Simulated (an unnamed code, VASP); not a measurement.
# Co in VASP and in the unnamed code

INCAR

```
ALGO     = Fast           # electronic algorithm
EDIFF    = 1E-7           # SCF threshold, eV
ENCUT    = 520            # plane-wave cutoff, eV
GGA      = CA             # functional
ISIF     = 2              # what is computed and relaxed
ISMEAR   = -1             # smearing method
ISPIN    = 2              # spin polarisation
LASPH    = True           # aspherical terms in the spheres
LCHARG   = True           # write CHGCAR
LELF     = True           # ELF
LMAXMIX  = 4              # l up to which the mixer works
LORBIT   = 11             # projections on sites
LREAL    = False          # projectors in reciprocal space
LVHAR    = True         
LWAVE    = False          # write WAVECAR
MAGMOM   = 2 2            # initial moments
NBANDS   = 20             # bands
NELM     = 150            # most SCF steps
PREC     = Accurate       # precision mode
SIGMA    = 0.05           # smearing width, eV
```

KPOINTS

```
k-points
0
Gamma
  12 12 7
```

POSCAR

```
Co
1.0
    2.5038379689      0.0000000000      0.0000000000
   -1.2519189845      2.1683872881      0.0000000000
    0.0000000000      0.0000000000      4.0901994896
Co
2
Direct
    0.3333333333      0.6666666667      0.7401390000
    0.6666666667      0.3333333333      0.2598610000
```

Contents of input.yaml:

```yaml
crystal:
  lattice:
    - [2.5038379689, 0.0, 0.0]
    - [-1.2519189845, 2.1683872881, 0.0]
    - [0.0, 0.0, 4.0901994896]
  atoms:
    - { symbol: Co, position: [0.3333333333, 0.6666666667, 0.740139], spin: 2.0 }
    - { symbol: Co, position: [0.6666666667, 0.3333333333, 0.259861], spin: 2.0 }
kpoints:
  mp_grid: { grid: [12, 12, 7] }
scf:
  occupations: { method: fermi_dirac, width: 0.05 }
hamiltonian:
  xc: lda
  pseudopotentials: { kind: all_electron, lapw: { basis_error: 0.001 } }
magnetization:
  spin_polarized: true
output:
  forces: true
  stress: true
  eigenvalues: true
```

Change from the starting cell: volume scaled by 1.02.

Alike in both runs: task single point; functional LDA; k mesh 12 × 12 × 7; occupations fermi-dirac, width 0.05 eV; collinear spin.

```csv
,VASP,unnamed code
version,VASP 6.6.1,unnamed code
potentials or method,"VASP PAW LDA potentials, release 64 (Co), cutoff 520 eV","all-electron LAPW, scalar-relativistic"
```

The unnamed code gave:

| Item | Value |
| --- | --- |
| gap on the k mesh at the Fermi level (eV) | none |
| pressure (GPa) | -21.1 |
| traceless stress, the component that is largest in VASP (GPa) | -1.83 |
| rms of the force components (eV/Å) | 0.198 |
| net moment per atom (μB) | 1.61 |
| size of the moment on the site where the two differ most (μB) | 1.65 |

Which values does VASP return?

gap on the k mesh at the Fermi level (eV): none; pressure (GPa): -21.8; traceless stress, the component that is largest in VASP (GPa): -1.74; rms of the force components (eV/Å): 0.200; net moment per atom (μB): 1.57; size of the moment on the site where the two differ most (μB): 1.57.

LDA's correlation is that of Perdew and Zunger in VASP and of Perdew and Wang (1992) in the unnamed code. Site moments also hang on the region over which each program counts them. Atom by atom the forces differ by 0.002 eV/Å (rms over components). A gap of «none» marks a metal or a gap that the smearing closes. The unnamed code ran all-electron here, and VASP with PAW potentials.

Cost of the runs:

- unnamed code: 30 s of wall time on 2 threads of an Intel Xeon Platinum 8375C (Ice Lake), started by `dft run input.yaml --threads 2 --pin off --max-ram 6144MiB --backend cpu --events-out ev --progress --plain --runs-dir out`.

Each run was timed once on a shared host, so it is rough. A time includes anything else that the run computed. The unnamed code was a development build.
